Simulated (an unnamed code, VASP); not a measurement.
# B3N2: VASP beside the unnamed code

```
B N
1.0
     2.47316    0.00000    0.00000
    -1.23658    2.14182    0.00000
     0.00000    0.00000   12.42596
B N
3 2
Direct
  0.00000 0.00000 0.00000
  0.33333 0.66667 0.66769
  0.66667 0.33333 0.33231
  0.33333 0.66667 0.33236
  0.66667 0.33333 0.66764
```

Alike in both runs: task single point; functional PBE; k mesh 12 × 12 × 2; occupations gaussian, width 0.1 eV; no spin polarisation.

```csv
,VASP,unnamed code
version,VASP 6.6.1,unnamed code
potentials or method,"VASP PAW PBE potentials, release 64 (B, N)","scalar-relativistic, plane waves, PAW"
plane-wave cutoff (eV),520,420
valence electrons in the cell,19,19
```

VASP gave:

```
gap on the k mesh at the Fermi level (eV)                     : none
pressure (GPa)                                                : -0.1
traceless stress, the component that is largest in VASP (GPa) : 0.03
```

Estimate the unnamed code's values.

gap on the k mesh at the Fermi level (eV): none; pressure (GPa): -0.1; traceless stress, the component that is largest in VASP (GPa): 0.16.

A gap of «none» marks a metal or a gap that the smearing closes.

Time and hardware:

- unnamed code: 2.2 s of wall time on 1 thread of an Arm Neoverse V1, started by `dft run input.yaml --threads 1 --pin off --max-ram 2560MiB --backend cpu --events-out ev --progress --plain --runs-dir out`.

Each run was timed once on a host shared with other jobs, which can slow it. A time includes anything else that the run computed. The unnamed code was a development build.
